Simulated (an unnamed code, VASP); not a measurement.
**One calculation of SnSe2, two programs**

Contents of INCAR:

```
PREC = Accurate ; ENCUT = 520
EDIFF = 1E-6 ; ISMEAR = -1
SIGMA = 0.02 ; LREAL = False
LASPH = True ; NELM = 60
ALGO = Normal ; ISIF = 2
LWAVE = False ; LCHARG = False
LDIPOL = True ; IDIPOL = 3
DIPOL = 0.5 0.5 0.299 ; GGA = PE
NBANDS = 20
```

KPOINTS

```
regular mesh
0
Gamma
  12 12 1
```

File POSCAR:

```
SnSe2
1.0
    3.8351924853      0.0000000000      0.0000000000
   -1.9175962427      3.3213741206      0.0000000000
    0.0000000000      0.0000000000     30.0650267632
Sn Se
1 2
Direct
    0.0000000000      0.0000000000      0.2993511388
    0.3333333333      0.6666666667      0.3516920290
    0.6666666667      0.3333333333      0.2470102487
```

Input for the unnamed code:

```yaml
crystal:
  lattice:
    - [3.8351924853, 0.0, 0.0]
    - [-1.9175962427, 3.3213741206, 0.0]
    - [0.0, 0.0, 30.0650267632]
  atoms:
    - { symbol: Sn, position: [0.0, 0.0, 0.2993511388] }
    - { symbol: Se, position: [0.3333333333, 0.6666666667, 0.351692029] }
    - { symbol: Se, position: [0.6666666667, 0.3333333333, 0.2470102487] }
  periodic: [true, true, false]
kpoints:
  mp_grid: { grid: [12, 12, 1] }
  band_path:
    path:
      - [0.0, 0.0, 0.0]
      - [0.5, 0.0, 0.0]
      - [0.3333333333, 0.3333333333, 0.0]
      - [0.0, 0.130208, 0.0]
      - [0.0, 0.5, 0.0]
    npoints: 1
hamiltonian:
  xc: pbe
scf:
  occupations: { method: fermi_dirac, width: 0.02 }
  n_extra_bands: 4
output:
  forces: true
  stress: true
  eigenvalues: true
```

Alike in both runs: task single point; functional PBE; k mesh 12 × 12 × 1; occupations fermi-dirac, width 0.02 eV; no spin polarisation.

|  | VASP | unnamed code |
| --- | --- | --- |
| version | VASP 6.6.1 | unnamed code |
| potentials or method | VASP PAW PBE potentials, release 64 (Sn_d, Se) | plane waves, PAW |
| plane-wave cutoff (eV) | 520 | 420 |
| valence electrons in the cell | 26 | 46 |

|  | VASP | unnamed code | unnamed code less VASP |
| --- | --- | --- | --- |
| gap on the k mesh at the Fermi level (eV) | 0.85 | 0.85 | +0.003 |
| rms of the force components (eV/Å) | 0.151 | 0.145 | -0.0068 |

Atom by atom the forces differ by 0.007 eV/Å (rms over components). The functional is the same, so the differences come from potentials, cutoffs and numerics. VASP's potentials hold 26 valence electrons a cell and the unnamed code's 46, so a difference there can come from the potentials and not from the codes.

Time and hardware:

|  | unnamed code | VASP |
| --- | --- | --- |
| wall time | 3.6 s | not given |
| run on | 4 threads | 1 core |
| processor | Intel Xeon 6975P-C (Granite Rapids) | Intel Xeon 6975P-C (Granite Rapids) |
| launch command | `dft run input.yaml --threads 4 --pin off --max-ram 5529MiB --backend cpu --events-out ev --progress --plain --runs-dir out` | `mpirun -np 1 vasp_std > vasp.out` |

Each time is that of a single run on a host shared with other jobs, which can slow it. A time includes anything else that the run computed. The unnamed code was a development build.
